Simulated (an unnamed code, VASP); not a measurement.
MnCo: VASP beside the unnamed code

The input INCAR:

```
PREC     = Accurate       # precision mode
ENCUT    = 600            # plane-wave cutoff, eV
EDIFF    = 1E-6           # SCF threshold, eV
ISMEAR   = -1             # smearing method
SIGMA    = 0.05           # smearing width, eV
LREAL    = False          # projectors in reciprocal space
LASPH    = True           # aspherical terms in the spheres
NELM     = 200            # most SCF steps
ALGO     = Normal         # electronic algorithm
ISIF     = 2              # what is computed and relaxed
LWAVE    = False          # write WAVECAR
LCHARG   = False          # write CHGCAR
ISPIN    = 2              # spin polarisation
MAGMOM   = 4 2.5          # initial moments
LORBIT   = 11             # projections on sites
LMAXMIX  = 4              # l up to which the mixer works
NBANDS   = 22             # bands
GGA_COMPAT= False
```

Contents of KPOINTS:

```
Automatic mesh
0
Gamma
  12 12 12
```

Contents of POSCAR:

```
MnCo
1.0
    2.8536000000     -0.0285360000     -0.0285360000
   -0.0285360000      2.8536000000     -0.0285360000
   -0.0285360000     -0.0285360000      2.8536000000
Mn Co
1 1
Direct
    0.0000000000      0.0000000000      0.0000000000
    0.5000000000      0.5000000000      0.5000000000
```

Input for the unnamed code:

```yaml
crystal:
  lattice:
    - [2.8536, -0.028535999999999995, -0.028535999999999995]
    - [-0.028535999999999995, 2.8536, -0.028535999999999995]
    - [-0.028535999999999995, -0.028535999999999995, 2.8536]
  atoms:
    - { symbol: Mn, position: [0.0, 0.0, 0.0], spin: 4.0 }
    - { symbol: Co, position: [0.5, 0.5, 0.5], spin: 2.5 }
basis:
  ecutwfc: 520.0
kpoints:
  mp_grid:
    grid: [12, 12, 12]
hamiltonian:
  xc: lda
  pseudopotentials:
    kind: paw
magnetization:
  spin_polarized: true
scf:
  convergence:
    dr2_threshold: 1.0e-09
  occupations:
    method: fermi_dirac
    width: 0.05
output:
  stress: true
```

Alike in both runs: task single point; functional LDA; k mesh 12 × 12 × 12; occupations fermi-dirac, width 0.05 eV; collinear spin.

```csv
,VASP,unnamed code
version,VASP 6.6.1,unnamed code
potentials or method,"VASP PAW LDA potentials, release 64 (Mn_pv, Co), cutoff 600 eV","plane waves, PAW"
valence electrons in the cell,22,32
```

The unnamed code gave:

| Quantity | Value |
| --- | --- |
| pressure (GPa) | -16.9 |
| traceless stress, the component that is largest in VASP (GPa) | 2.49 |
| net moment per atom (μB) | 2.00 |
| size of the moment on the site where the two differ most (μB) | 2.65 |

What did VASP give for the same quantities?

Pressure (GPa): -17.4; traceless stress, the component that is largest in VASP (GPa): 2.43; net moment per atom (μB): 1.99; size of the moment on the site where the two differ most (μB): 2.69.

LDA's correlation is that of Perdew and Zunger in VASP and of Perdew and Wang (1992) in the unnamed code. Site moments also hang on the region over which each program counts them. VASP's potentials hold 22 valence electrons a cell and the unnamed code's 32, so a difference there can come from the potentials and not from the codes. The unnamed code's warnings: stress scf threshold loose.

How long it took:

|  | VASP | unnamed code |
| --- | --- | --- |
| wall time | not given | 29 s |
| run on | 1 core | 1 thread |
| processor | virtual AMD Turin | Arm Neoverse V1 |
| launch command | `mpirun -np 1 vasp_std > vasp.out` | not recorded |

Each run was timed once on a shared host, so it is rough. A time includes anything else that the run computed. The unnamed code was a development build. These times show the scale of the cost.
